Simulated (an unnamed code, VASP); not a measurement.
# One calculation of HfO2, two programs

```
CELL_PARAMETERS angstrom
5.09418 0.00000 0.00000
0.00000 5.15064 0.00000
-0.87617 0.00000 5.20295
ATOMIC_POSITIONS crystal
Hf 0.27614 0.45806 0.70791
Hf 0.72386 0.95806 0.79209
Hf 0.72386 0.54194 0.29209
Hf 0.27614 0.04194 0.20791
O 0.44800 0.74253 0.97858
O 0.55200 0.24253 0.52142
O 0.55200 0.25747 0.02142
O 0.44800 0.75747 0.47858
O 0.06836 0.33076 0.34625
O 0.93164 0.83076 0.15375
O 0.93164 0.66924 0.65375
O 0.06836 0.16924 0.84625
```

Alike in both runs: task relaxation of the atoms; functional PBE; k mesh 6 × 5 × 5; occupations fermi-dirac, width 0.01 eV; no spin polarisation.

|  | VASP | unnamed code |
| --- | --- | --- |
| version | VASP 6.6.1 | unnamed code |
| potentials or method | VASP PAW PBE potentials, release 64 (Hf_pv, O) | plane-wave PAW, scalar-relativistic |
| plane-wave cutoff (eV) | 520 | 420 |
| valence electrons in the cell | 88 | 152 |

```tsv
	VASP	unnamed code	unnamed code less VASP
gap on the k mesh at the Fermi level, each at its own relaxed structure (eV)	4.04	4.07	+0.028
```

VASP's potentials hold 88 valence electrons a cell and the unnamed code's 152, so a difference there can come from the potentials and not from the codes. The unnamed code's warnings: stress scf threshold loose.

Spin-orbit coupling is off throughout.

How long it took:

- unnamed code: 195 s of wall time on 1 thread of an Arm Neoverse V2, started by `dft run input.yaml --threads 1 --pin off --max-ram 3072MiB --backend cpu --events-out ev --progress --plain --runs-dir out`.

Each run was timed once on a shared host, so it is rough. The unnamed code's time covers its whole relaxation, of 5 steps. The unnamed code was a development build. These times show the scale of the cost.
